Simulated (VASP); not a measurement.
Wanted: the native input for a VASP 6.6.1 run.

- Task: single point
- Functional: PBEsol
- Potentials or basis: VASP PAW PBE potentials, release 64 (Mn_sv, Si)
- Cutoff: 680 eV
- k mesh: 3 × 3 × 3
- Occupations: gaussian, width 0.05 eV
- Spin: no spin polarisation
- Hubbard terms: Mn d U = 3.5 eV
- Dipole correction: no
- Further INCAR settings: LREAL = Auto; ALGO = Normal; EDIFF = 1e-06; NBANDS = 52

The structure of MnSi15 lies in POSCAR:

```
MnSi15
1.0
    0.0000000000      5.4370000000      5.4370000000
    5.4370000000      0.0000000000      5.4370000000
    5.4370000000      5.4370000000      0.0000000000
Mn Si
1 15
Direct
    0.0000000000      1.0000000000      1.0000000000
    0.9996156210      0.9996156210      0.5003843790
    0.9996156210      0.5003843790      0.9996156210
    0.9996156210      0.5003843790      0.5003843790
    0.5003843790      0.9996156210      0.9996156210
    0.5003843790      0.9996156210      0.5003843790
    0.5003843790      0.5003843790      0.9996156210
    0.5000000000      0.5000000000      0.5000000000
    0.1288894793      0.1288894793      0.1288894793
    0.1288894793      0.1288894793      0.6133315620
    0.1288894793      0.6133315620      0.1288894793
    0.1256551594      0.6247816135      0.6247816135
    0.6133315620      0.1288894793      0.1288894793
    0.6247816135      0.1256551594      0.6247816135
    0.6247816135      0.6247816135      0.1256551594
    0.6247816135      0.6247816135      0.6247816135
```

These files were run (other wordings do the same):

INCAR

```
SYSTEM = MnSi15
PREC = Accurate
ENCUT = 680
EDIFF = 1E-6
ISMEAR = 0
SIGMA = 0.05
LREAL = Auto
LASPH = .TRUE.
NELM = 200
ALGO = Normal
ISIF = 2
LWAVE = .FALSE.
LCHARG = .FALSE.
LMAXMIX = 4
LDAU = .TRUE.
LDAUTYPE = 2
LDAUL = 2 -1
LDAUU = 3.5 0
LDAUJ = 0 0
LDAUPRINT = 1
GGA = PS
NBANDS = 52
GGA_COMPAT = .FALSE.
```

KPOINTS

```
Automatic mesh
0
G
  3 3 3
  0 0 0
```

Potentials or basis: VASP PAW PBE potentials, release 64 (Mn_sv, Si).

Command:

```sh
$ cat potpaw_PBE.64/Mn_sv/POTCAR potpaw_PBE.64/Si/POTCAR > POTCAR
$ mpirun -np 1 vasp_std > vasp.out
```

It gave:

* Pressure: -0.9 GPa
* Largest force: 1.459 eV/Å
* Band gap on the k mesh: zero (an odd number of electrons rules out a gap without spin polarisation)

Caveat: the PAW data sets were made with another functional, which shifts forces and pressure a little; an odd number of electrons without spin polarisation forces a metal; a magnetic or distorted state may lie lower; the run has no spin polarisation; U without spin polarisation on a metal has little footing; the U is typed as a test and isn't derived for this compound.

Wall time 4.4 min on 1 thread of Intel(R) Xeon(R) Platinum 8559C (Emerald Rapids) (shared host), peak memory 0.67 GiB.
